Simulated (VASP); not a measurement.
# Ta3GeMo (P6/mmm) in VASP: single point with PBE

Aim: the single point of Ta3GeMo with PBE.

Everything below comes from runs of VASP 6.6.1. Logs are shortened: lines on timing, memory, paths and dates and some standing lists are left out, and cuts for length are marked.

## Step 1: The cell of the first run

The structure is hexagonal, space group P6/mmm (No. 191). The conventional cell has a = 5.417 Å, b = 5.417 Å, c = 4.565 Å, α = 90.00°, β = 90.00°, γ = 120.00°. Ta (site symmetry mmm) has 4 Ta at 2.71 Å and 2 Ge at 2.71 Å and 4 Mo at 3.54 Å within 3.6 Å. Ge (site symmetry 6/mmm) has 2 Mo at 2.28 Å and 6 Ta at 2.71 Å within 3.0 Å. Within 3.0 Å of Mo (site symmetry 6/mmm) lie 2 Ge at 2.28 Å.

The cell was generated, and may not be a known phase.

## Step 2: Single point, PBE

File INCAR:

```
ALGO = Normal
EDIFF = 1E-6
ENCUT = 500
GGA = PE
GGA_COMPAT = F
ISIF = 2
ISMEAR = 0
LASPH = T
LCHARG = F
LREAL = F
LWAVE = F
NBANDS = 38
NELM = 120
PREC = Accurate
SIGMA = 0.2
```

File KPOINTS:

```
k-points
0
Gamma
  4 4 3
```

File POSCAR:

```
Ta3GeMo
1.0
    5.4168050523      0.0000000000      0.0000000000
   -2.7084025261      4.6910907826      0.0000000000
    0.0000000000      0.0000000000      4.5654234353
Ta Ge Mo
3 1 1
Direct
    0.5000000000      0.0000000000      0.5000000000
    0.0000000000      0.5000000000      0.5000000000
    0.5000000000      0.5000000000      0.5000000000
    0.0000000000      0.0000000000      0.5000000000
    0.0000000000      0.0000000000      0.0000000000
```

Potentials or basis: VASP PAW PBE potentials, release 64 (Ta_pv, Ge_d, Mo_sv).

On the command line:

```console
$ cat potpaw_PBE.64/Ta_pv/POTCAR potpaw_PBE.64/Ge_d/POTCAR potpaw_PBE.64/Mo_sv/POTCAR > POTCAR
$ mpirun -np 1 vasp_std > vasp.out
```

OUTCAR:

```text
EDIFF = 1E-6
   ENCUT = 500
   GGA = PE
   ISIF = 2
   ISMEAR = 0
   LASPH = T
   LREAL = F
   NELM = 120
   PREC = Accurate

 ion  position               nearest neighbor table
   1  0.500  0.000  0.500-   3 2.71   3 2.71   2 2.71   2 2.71   4 2.71   4 2.71   5 3.54   5 3.54
                             5 3.54   5 3.54
   2  0.000  0.500  0.500-   4 2.71   4 2.71   1 2.71   1 2.71   3 2.71   3 2.71   5 3.54   5 3.54
                             5 3.54   5 3.54
   3  0.500  0.500  0.500-   1 2.71   1 2.71   4 2.71   4 2.71   2 2.71   2 2.71   5 3.54   5 3.54
                             5 3.54   5 3.54
   4  0.000  0.000  0.500-   5 2.28   5 2.28   2 2.71   2 2.71   3 2.71   3 2.71   1 2.71   1 2.71

   5  0.000  0.000  0.000-   4 2.28   4 2.28   2 3.54   2 3.54   2 3.54   2 3.54   3 3.54   3 3.54
                             3 3.54   3 3.54   1 3.54   1 3.54   1 3.54   1 3.54

  LATTYP: Found a hexagonal cell.
 ALAT       =     5.4168050523
 C/A-ratio  =     0.8428258708

  Lattice vectors:

 A1 = (   5.4168050523,   0.0000000000,   0.0000000000)
 A2 = (  -2.7084025261,   4.6910907826,   0.0000000000)
 A3 = (   0.0000000000,   0.0000000000,   4.5654234353)

Analysis of symmetry for initial positions (statically):
=====================================================================
 Subroutine PRICEL returns:
 Original cell was already a primitive cell.

 Routine SETGRP: Setting up the symmetry group for a
 hexagonal supercell.

 Subroutine GETGRP returns: Found 24 space group operations
 (whereof 24 operations were pure point group operations)
 out of a pool of 24 trial point group operations.

The static configuration has the point symmetry D_6h.

Analysis of symmetry for dynamics (positions and initial velocities):
=====================================================================
 Subroutine PRICEL returns:
 Original cell was already a primitive cell.

 Routine SETGRP: Setting up the symmetry group for a
 hexagonal supercell.

 Subroutine GETGRP returns: Found 24 space group operations
 (whereof 24 operations were pure point group operations)
 out of a pool of 24 trial point group operations.

The dynamic configuration has the point symmetry D_6h.

 Subroutine INISYM returns: Found 24 space group operations
 (whereof 24 operations are pure point group operations),
 and found     1 'primitive' translations
[... 82 lines left out ...]
   ENCUT  =  500.0 eV  36.75 Ry    6.06 a.u.   9.88  9.88  8.32*2*pi/ulx,y,z
   NELM   =    120;   NELMIN=  2; NELMDL= -5     # of ELM steps
   EDIFF  = 0.1E-05   stopping-criterion for ELM
   LREAL  =      F    real-space projection
   EDIFFG = 0.1E-04   stopping-criterion for IOM
   NSW    =      0    number of steps for IOM
   IBRION =     -1    ionic relax: 0-MD 1-quasi-New 2-CG
   NFREE  =      0    steps in history (QN), initial steepest desc. (CG)
   ISIF   =      2    stress and relaxation
   ISYM   =      2    0-nonsym 1-usesym 2-fastsym
   POTIM  = 0.5000    time-step for ionic-motion
   TEBEG  =    0.0;   TEEND  =   0.0 temperature during run
   PSTRESS=    0.0 pullay stress
   NELECT =      61.0000    total number of electrons
   NUPDOWN=      -1.0000    fix difference up-down
   EMIN   =  10.00;   EMAX   =-10.00  energy-range for DOS
   EFERMI =   0.00;   METHOD = LEGACY
   ISMEAR =     0;   SIGMA  =   0.20  broadening in eV -4-tet -1-fermi 0-gaus
   EFERMI_NEDOS =   21; number of points for ismear=-14 and -15
   IALGO  =     38    algorithm
   IMIX   =      4    mixing-type and parameters
     AMIX     =   0.40;   BMIX     =  1.00
     AMIX_MAG =   1.60;   BMIX_MAG =  1.00
  volume/ion in A,a.u.               =      23.20       156.58
  Fermi-wavevector in a.u.,A,eV,Ry     =   1.321353  2.496994 23.755402  1.745973
  Thomas-Fermi vector in A             =   2.451113
   LORBIT       =      0    0 simple, 1 ext, 2 COOP (PROOUT), +10 PAW based schemes
   GGA     = PE    functional components
   LHFCALC =     F    Hartree Fock is set to
   AEXX    =    0.0000 exact exchange contribution
   IVDW    =     0    specifies the selected vdW correction
   LEPSILON=     F    determine dielectric tensor
   LRPA    =     F    only Hartree local field effects (RPA)
 non-spin polarized calculation
 Gauss-broadening in eV      SIGMA  =   0.20
  energy-cutoff  :      500.00
  volume of cell :      116.01
 maximum number of plane-waves:      2964
 NGX is ok and might be reduce to    40

 number of electron      60.9999997 magnetization

 Free energy of the ion-electron system (eV)
  ---------------------------------------------------
  ext. energy  EPLUGINS =         0.00000000
  ---------------------------------------------------
  free energy    TOTEN  =       -43.78836939 eV

  energy without entropy =      -43.64365542  energy(sigma->0) =      -43.71601240

 E-fermi :   4.3567     XC(G=0): -10.7946

 val. band max:        4.3326300946   @ k =   0.2500   0.0000   0.0000
 cond. band min:       4.3907595562   @ k =   0.2500   0.2500   0.0000
 fundamental gap:      0.0581294617
 Fermi energy:         4.3566744140

 k-point     1 :       0.0000    0.0000    0.0000
  band No.  band energies     occupation
      1     -56.3966      2.00000
      2     -30.8933      2.00000
      3     -30.7129      2.00000
      4     -30.5007      2.00000
      5     -30.5007      2.00000
      6     -30.3747      2.00000
[... 317 lines left out ...]
     37       6.6469      0.00000
     38       6.9248      0.00000

------------------------ aborting loop because EDIFF is reached ----------------------------------------

  FORCE on cell =-STRESS in cart. coord.  units (eV):
  Direction    XX          YY          ZZ          XY          YZ          ZX
  --------------------------------------------------------------------------------------
  -------------------------------------------------------------------------------------
  Total        0.0339995      0.0339995      0.1924085      0.0000000      0.0000000      0.0000000
  in kB        0.4695536      0.4695536      2.6572765      0.0000000      0.0000000      0.0000000
  external PRESSURE =       1.1987946 kB  Pullay stress =       0.0000000 kB

 VOLUME and BASIS-vectors are now :
 -----------------------------------------------------------------------------
  energy-cutoff  :      500.00
  volume of cell :      116.01
      direct lattice vectors                 reciprocal lattice vectors
     5.416805052  0.000000000  0.000000000     0.184610668  0.106585019  0.000000000
    -2.708402526  4.691090783  0.000000000     0.000000000  0.213170038  0.000000000
     0.000000000  0.000000000  4.565423435     0.000000000  0.000000000  0.219037733

 POSITION                                       TOTAL-FORCE (eV/Angst)
 -----------------------------------------------------------------------------------
      2.70840      0.00000      2.28271        -0.000000      0.000000      0.000000
     -1.35420      2.34555      2.28271         0.000000      0.000000      0.000000
      1.35420      2.34555      2.28271         0.000000      0.000000      0.000000
      0.00000      0.00000      2.28271        -0.000000      0.000000      0.000000
      0.00000      0.00000      0.00000         0.000000      0.000000      0.000000
 -----------------------------------------------------------------------------------
    total drift:                                0.000000      0.000000     -0.000000

  FREE ENERGIE OF THE ION-ELECTRON SYSTEM (eV)
  ---------------------------------------------------
  free  energy   TOTEN  =       -43.7883693875 eV

  energy  without entropy=      -43.6436554192  energy(sigma->0) =      -43.71601240
```

stdout:

```text
POSCAR found type information on POSCAR TaGeMo
 POSCAR found :  3 types and       5 ions
 scaLAPACK will be used
 LDA part: xc-table for (Slater+PW92), standard interpolation
 POSCAR, INCAR and KPOINTS ok, starting setup
 FFT: planning ... GRIDC
 FFT: planning ... GRID_SOFT
 FFT: planning ... GRID
 WAVECAR not read
 entering main loop
```

It took 41 s on 1 thread of Intel Xeon 8481C, shared host; peak memory 0.24 GiB.

Results:

| Property | Result |
| --- | --- |
| Free energy | -43.7884 eV |
| Pressure | 0.1 GPa |
| Band gap on the k mesh | zero (an odd number of electrons rules out a gap without spin polarisation) |

Levels at points of the mesh, in eV from the Fermi level:
```csv
k point,band 28,band 29,band 30,band 31,band 32,band 33,band 34,band 35
"(0.00, 0.00, 0.00)",-1.56,-0.39,-0.39,-0.33,0.07,1.73,1.73,2.29
"(0.50, 0.00, 0.00)",-0.93,-0.48,-0.32,-0.10,0.13,0.90,0.90,0.92
```

Caveat: the k points lie up to 0.46 Å⁻¹ apart, too coarse for converged energies and pressures of a metal; spin-orbit coupling is left out, which moves the levels of the heavy elements.

The gap in the log of VASP goes by the Fermi energy; the results here count the filled bands.